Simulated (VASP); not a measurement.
# Ti2As2Se (P4/mbm) in VASP: notebook

Ti2As2Se is run at these levels: PBE; tasks: single point.

Everything below comes from runs of VASP 6.6.1. Logs are shortened: lines on timing, memory, paths and dates and some standing lists are left out, and cuts for length are marked.

## 1. The cell of the first run

The structure is tetragonal, space group P4/mbm (No. 127). Conventional cell: a = 6.873 Å, b = 6.873 Å, c = 3.343 Å, α = 90.00°, β = 90.00°, γ = 90.00°. Within 3.4 Å of Ti (site symmetry m2m) lie 2 Se at 2.59 Å and 6 As at 2.61 to 2.63 Å and 3 Ti at 3.04 to 3.34 Å. As (site symmetry m2m) has 6 Ti at 2.61 to 2.63 Å and 3 As at 2.67 to 3.34 Å and 4 Se at 3.15 Å within 3.4 Å. Within 3.4 Å of Se (site symmetry 4/m) lie 4 Ti at 2.59 Å and 8 As at 3.15 Å and 2 Se at 3.34 Å.

## 2. Single point, PBE (15.79 Å³/atom)

INCAR reads:

```
ALGO = Normal
EDIFF = 1E-6
ENCUT = 520
GGA = PE
ISIF = 2
ISMEAR = 0
LASPH = T
LCHARG = F
LREAL = F
LWAVE = F
NBANDS = 51
NELM = 60
PREC = Accurate
SIGMA = 0.1
```

KPOINTS reads:

```
k-points
0
Gamma
  6 6 10
```

POSCAR reads:

```
Ti2As2Se
1.0
    6.8728502448      0.0000000000      0.0000000000
    0.0000000000      6.8728502448      0.0000000000
    0.0000000000      0.0000000000      3.3433449421
Ti As Se
4 4 2
Direct
    0.1565762162      0.6565762162      0.0000000000
    0.6565762162      0.8434237838      0.0000000000
    0.8434237838      0.3434237838      0.0000000000
    0.3434237838      0.1565762162      0.0000000000
    0.3624067255      0.8624067255      0.5000000000
    0.8624067255      0.6375932745      0.5000000000
    0.1375932745      0.3624067255      0.5000000000
    0.6375932745      0.1375932745      0.5000000000
    0.5000000000      0.5000000000      0.0000000000
    0.0000000000      0.0000000000      0.0000000000
```

Potentials or basis: VASP PAW PBE potentials, release 64 (Ti_sv, As, Se).

The run is started by

```console
$ cat potpaw_PBE.64/Ti_sv/POTCAR potpaw_PBE.64/As/POTCAR potpaw_PBE.64/Se/POTCAR > POTCAR
$ mpirun -np 1 vasp_std > vasp.out
```

OUTCAR:

```text
EDIFF = 1E-6
   ENCUT = 520
   GGA = PE
   ISIF = 2
   ISMEAR = 0
   LASPH = T
   LREAL = F
   NELM = 60
   PREC = Accurate

 ion  position               nearest neighbor table
   1  0.157  0.657  0.000-   9 2.59  10 2.59   5 2.61   5 2.61   7 2.63   6 2.63   6 2.63   7 2.63

   2  0.657  0.843  0.000-   9 2.59  10 2.59   6 2.61   6 2.61   8 2.63   5 2.63   5 2.63   8 2.63

   3  0.843  0.343  0.000-   9 2.59  10 2.59   8 2.61   8 2.61   6 2.63   6 2.63   7 2.63   7 2.63

   4  0.343  0.157  0.000-   9 2.59  10 2.59   7 2.61   7 2.61   8 2.63   5 2.63   5 2.63   8 2.63

   5  0.362  0.862  0.500-   1 2.61   1 2.61   4 2.63   2 2.63   2 2.63   4 2.63   8 2.67
   6  0.862  0.638  0.500-   2 2.61   2 2.61   3 2.63   1 2.63   1 2.63   3 2.63   7 2.67
   7  0.138  0.362  0.500-   4 2.61   4 2.61   1 2.63   1 2.63   3 2.63   3 2.63   6 2.67
   8  0.638  0.138  0.500-   3 2.61   3 2.61   4 2.63   2 2.63   2 2.63   4 2.63   5 2.67
   9  0.500  0.500  0.000-   1 2.59   2 2.59   3 2.59   4 2.59
  10  0.000  0.000  0.000-   1 2.59   2 2.59   3 2.59   4 2.59

  LATTYP: Found a simple tetragonal cell.
 ALAT       =     6.8728502448
 C/A-ratio  =     0.4864568298

  Lattice vectors:

 A1 = (   6.8728502448,   0.0000000000,   0.0000000000)
 A2 = (   0.0000000000,   6.8728502448,   0.0000000000)
 A3 = (   0.0000000000,   0.0000000000,   3.3433449421)

Analysis of symmetry for initial positions (statically):
=====================================================================
 Subroutine PRICEL returns:
 Original cell was already a primitive cell.

 Routine SETGRP: Setting up the symmetry group for a
 simple tetragonal supercell.

 Subroutine GETGRP returns: Found 16 space group operations
 (whereof  8 operations were pure point group operations)
 out of a pool of 16 trial point group operations.

The static configuration has the point symmetry C_4h.
 The point group associated with its full space group is D_4h.

Analysis of symmetry for dynamics (positions and initial velocities):
=====================================================================
 Subroutine PRICEL returns:
 Original cell was already a primitive cell.

 Routine SETGRP: Setting up the symmetry group for a
 simple tetragonal supercell.

 Subroutine GETGRP returns: Found 16 space group operations
 (whereof  8 operations were pure point group operations)
 out of a pool of 16 trial point group operations.

The dynamic configuration has the point symmetry C_4h.
 The point group associated with its full space group is D_4h.

 Subroutine INISYM returns: Found 16 space group operations
 (whereof  8 operations are pure point group operations),
 and found     1 'primitive' translations

----------------------------------------------------------------------------------------

                                     Primitive cell

  volume of cell :     157.9265

  direct lattice vectors                    reciprocal lattice vectors
     6.872850245  0.000000000  0.000000000     0.145500042  0.000000000  0.000000000
     0.000000000  6.872850245  0.000000000     0.000000000  0.145500042  0.000000000
     0.000000000  0.000000000  3.343344942     0.000000000  0.000000000  0.299101653

  length of vectors
     6.872850245  6.872850245  3.343344942     0.145500042  0.145500042  0.299101653

  position of ions in fractional coordinates (direct lattice)
     0.156576216  0.656576216  0.000000000
     0.656576216  0.843423784  0.000000000
     0.843423784  0.343423784  0.000000000
     0.343423784  0.156576216  0.000000000
     0.362406726  0.862406726  0.500000000
     0.862406726  0.637593274  0.500000000
     0.137593274  0.362406726  0.500000000
     0.637593274  0.137593274  0.500000000
     0.500000000  0.500000000  0.000000000
     0.000000000  0.000000000  0.000000000

  ion indices of the primitive-cell ions
   primitive index   ion index
                 1           1
                 2           2
                 3           3
                 4           4
                 5           5
                 6           6
                 7           7
                 8           8
                 9           9
                10          10

----------------------------------------------------------------------------------------

 KPOINTS: k-points

Automatic generation of k-mesh.
 Grid dimensions read from file:
 generate k-points for:    6    6   10

 Generating k-lattice:

  Cartesian coordinates                     Fractional coordinates (reciprocal lattice)
     0.024250007  0.000000000  0.000000000     0.166666667  0.000000000  0.000000000
     0.000000000  0.024250007  0.000000000     0.000000000  0.166666667  0.000000000
     0.000000000  0.000000000  0.029910165     0.000000000  0.000000000  0.100000000

  Length of vectors
     0.024250007  0.024250007  0.029910165

  Shift w.r.t. Gamma in fractional coordinates (k-lattice)
     0.000000000  0.000000000  0.000000000

 Subroutine IBZKPT returns following result:
 ===========================================

 Found     60 irreducible k-points:

 Following reciprocal coordinates:
            Coordinates               Weight
  0.000000  0.000000  0.000000      1.000000
  0.166667  0.000000  0.000000      4.000000
  0.333333  0.000000  0.000000      4.000000
  0.500000  0.000000  0.000000      2.000000
  0.166667  0.166667  0.000000      4.000000
  0.333333  0.166667  0.000000      8.000000
[... 16 lines left out ...]
  0.333333  0.000000  0.200000      8.000000
  0.500000  0.000000  0.200000      4.000000
 [... further k-points ...]
   k-points           NKPTS =     60   k-points in BZ     NKDIM =     60   number of bands    NBANDS=     51
   number of dos      NEDOS =    301   number of ions     NIONS =     10
   total plane-waves  NPLWV =  81648
   dimension x,y,z NGX =    54 NGY =   54 NGZ =   28
   dimension x,y,z NGXF=   108 NGYF=  108 NGZF=   56
   ions per type =               4   4   2
   NGX,Y,Z   is equivalent  to a cutoff of  13.06, 13.06, 13.92 a.u.
   NGXF,Y,Z  is equivalent  to a cutoff of  26.12, 26.12, 27.85 a.u.
 SYSTEM =  unknown system
   PREC   = accura    normal or accurate (medium, high low for compatibility)
   ISTART =      0    job   : 0-new  1-cont  2-samecut
   ICHARG =      2    charge: 1-file 2-atom 10-const
   ISPIN  =      1    spin polarized calculation?
   LNONCOLLINEAR =      F non collinear calculations
   LSORBIT =      F    spin-orbit coupling
   LASPH  =      T    aspherical Exc in radial PAW
   ENCUT  =  520.0 eV  38.22 Ry    6.18 a.u.  12.78 12.78  6.22*2*pi/ulx,y,z
   NELM   =     60;   NELMIN=  2; NELMDL= -5     # of ELM steps
   EDIFF  = 0.1E-05   stopping-criterion for ELM
   LREAL  =      F    real-space projection
   EDIFFG = 0.1E-04   stopping-criterion for IOM
   NSW    =      0    number of steps for IOM
   IBRION =     -1    ionic relax: 0-MD 1-quasi-New 2-CG
   NFREE  =      0    steps in history (QN), initial steepest desc. (CG)
   ISIF   =      2    stress and relaxation
   ISYM   =      2    0-nonsym 1-usesym 2-fastsym
   POTIM  = 0.5000    time-step for ionic-motion
   TEBEG  =    0.0;   TEEND  =   0.0 temperature during run
   PSTRESS=    0.0 pullay stress
   NELECT =      80.0000    total number of electrons
   NUPDOWN=      -1.0000    fix difference up-down
   EMIN   =  10.00;   EMAX   =-10.00  energy-range for DOS
   EFERMI =   0.00;   METHOD = LEGACY
   ISMEAR =     0;   SIGMA  =   0.10  broadening in eV -4-tet -1-fermi 0-gaus
   EFERMI_NEDOS =   21; number of points for ismear=-14 and -15
   IALGO  =     38    algorithm
   IMIX   =      4    mixing-type and parameters
     AMIX     =   0.40;   BMIX     =  1.00
     AMIX_MAG =   1.60;   BMIX_MAG =  1.00
  volume/ion in A,a.u.               =      15.79       106.57
  Fermi-wavevector in a.u.,A,eV,Ry     =   1.305028  2.466145 23.172058  1.703098
  Thomas-Fermi vector in A             =   2.435924
   LORBIT       =      0    0 simple, 1 ext, 2 COOP (PROOUT), +10 PAW based schemes
   GGA     = PE    functional components
   LHFCALC =     F    Hartree Fock is set to
   AEXX    =    0.0000 exact exchange contribution
   IVDW    =     0    specifies the selected vdW correction
   LEPSILON=     F    determine dielectric tensor
   LRPA    =     F    only Hartree local field effects (RPA)
 non-spin polarized calculation
 Gauss-broadening in eV      SIGMA  =   0.10
  energy-cutoff  :      520.00
  volume of cell :      157.93
 maximum number of plane-waves:      4278
 NGX is ok and might be reduce to    54

 number of electron      80.0000018 magnetization

 Free energy of the ion-electron system (eV)
  ---------------------------------------------------
  ext. energy  EPLUGINS =         0.00000000
  ---------------------------------------------------
  free energy    TOTEN  =       -63.75041325 eV

  energy without entropy =      -63.71861256  energy(sigma->0) =      -63.73451290

 E-fermi :   8.9055     XC(G=0): -11.6961

 val. band max:        8.8647023721   @ k =   0.3333   0.0000   0.4000
 cond. band min:       8.9055594740   @ k =   0.3333   0.3333   0.1000
 fundamental gap:      0.0408571020
 Fermi energy:         8.9054500778

 k-point     1 :       0.0000    0.0000    0.0000
  band No.  band energies     occupation
      1     -48.2456      2.00000
      2     -48.2402      2.00000
      3     -48.2298      2.00000
      4     -48.2298      2.00000
      5     -24.6676      2.00000
      6     -24.6626      2.00000
[... 43 lines left out ...]
     50      10.5808      0.00000
     51      11.2476      0.00000

 k-point     2 :       0.1667    0.0000    0.0000
  band No.  band energies     occupation
      1     -48.2453      2.00000
      2     -48.2406      2.00000
      3     -48.2298      2.00000
      4     -48.2298      2.00000
      5     -24.6729      2.00000
      6     -24.6620      2.00000
[... 43 lines left out ...]
     50      10.7687      0.00000
     51      11.1137      0.00000

 k-point     3 :       0.3333    0.0000    0.0000
  band No.  band energies     occupation
      1     -48.2444      2.00000
      2     -48.2417      2.00000
      3     -48.2297      2.00000
      4     -48.2297      2.00000
      5     -24.6769      2.00000
      6     -24.6696      2.00000
[... 43 lines left out ...]
     50      10.8799      0.00000
     51      11.1038      0.00000
[... 1027 lines left out ...]
 k-point    23 :       0.3333    0.0000    0.2000
  band No.  band energies     occupation
      1     -48.2416      2.00000
      2     -48.2389      2.00000
      3     -48.2270      2.00000
      4     -48.2270      2.00000
      5     -24.6704      2.00000
      6     -24.6637      2.00000
[... 43 lines left out ...]
     50      10.9304      0.00000
     51      11.1788      0.00000

 k-point    24 :       0.5000    0.0000    0.2000
  band No.  band energies     occupation
      1     -48.2403      2.00000
      2     -48.2403      2.00000
      3     -48.2270      2.00000
      4     -48.2270      2.00000
      5     -24.6692      2.00000
      6     -24.6692      2.00000
[... 43 lines left out ...]
     50      10.9166      0.00000
     51      11.3051      0.00000

 [... further k-points ...]
[... 5 lines left out ...]
  --------------------------------------------------------------------------------------
  -------------------------------------------------------------------------------------
  Total       12.5175916     12.5175916     12.4756743      0.0000000      0.0000000      0.0000000
  in kB      126.9920148    126.9920148    126.5667595      0.0000000      0.0000000      0.0000000
  external PRESSURE =     126.8502630 kB  Pullay stress =       0.0000000 kB

 VOLUME and BASIS-vectors are now :
 -----------------------------------------------------------------------------
  energy-cutoff  :      520.00
  volume of cell :      157.93
      direct lattice vectors                 reciprocal lattice vectors
     6.872850245  0.000000000  0.000000000     0.145500042  0.000000000  0.000000000
     0.000000000  6.872850245  0.000000000     0.000000000  0.145500042  0.000000000
     0.000000000  0.000000000  3.343344942     0.000000000  0.000000000  0.299101653

 POSITION                                       TOTAL-FORCE (eV/Angst)
 -----------------------------------------------------------------------------------
      1.07612      4.51255      0.00000         0.002978      0.002978     -0.000000
      4.51255      5.79673      0.00000         0.002978     -0.002978     -0.000000
      5.79673      2.36030      0.00000        -0.002978     -0.002978      0.000000
      2.36030      1.07612      0.00000        -0.002978      0.002978      0.000000
      2.49077      5.92719      1.67167        -0.014087     -0.014087     -0.000000
      5.92719      4.38208      1.67167        -0.014087      0.014087      0.000000
      0.94566      2.49077      1.67167         0.014087     -0.014087     -0.000000
      4.38208      0.94566      1.67167         0.014087      0.014087      0.000000
      3.43643      3.43643      0.00000        -0.000000      0.000000      0.000000
      0.00000      0.00000      0.00000        -0.000000      0.000000      0.000000
 -----------------------------------------------------------------------------------
    total drift:                               -0.000000      0.000000     -0.000000

  FREE ENERGIE OF THE ION-ELECTRON SYSTEM (eV)
  ---------------------------------------------------
  free  energy   TOTEN  =       -63.7504132462 eV

  energy  without entropy=      -63.7186125616  energy(sigma->0) =      -63.73451290
```

Wall time 12 min (1 thread of AMD EPYC (Zen 3), shared host); peak memory 0.51 GiB.

Results:

- Free energy: -63.7504 eV
- Pressure: 12.7 GPa
- Largest force: 0.020 eV/Å
- Band gap on the k mesh: zero (bands 40 and 41 overlap by 0.45 eV)

Forces on the atoms (eV/Å):
```
Ti   0.003  0.003  0.000
Ti   0.003 -0.003  0.000
Ti  -0.003 -0.003  0.000
Ti  -0.003  0.003  0.000
As  -0.014 -0.014  0.000
As  -0.014  0.014  0.000
As   0.014 -0.014  0.000
As   0.014  0.014  0.000
Se   0.000  0.000  0.000
Se   0.000  0.000  0.000
```

Caveat: the cell stands under pressure.

(Continued in part 2 of 2.)

The gap in the log of VASP goes by the Fermi energy; the results here count the filled bands.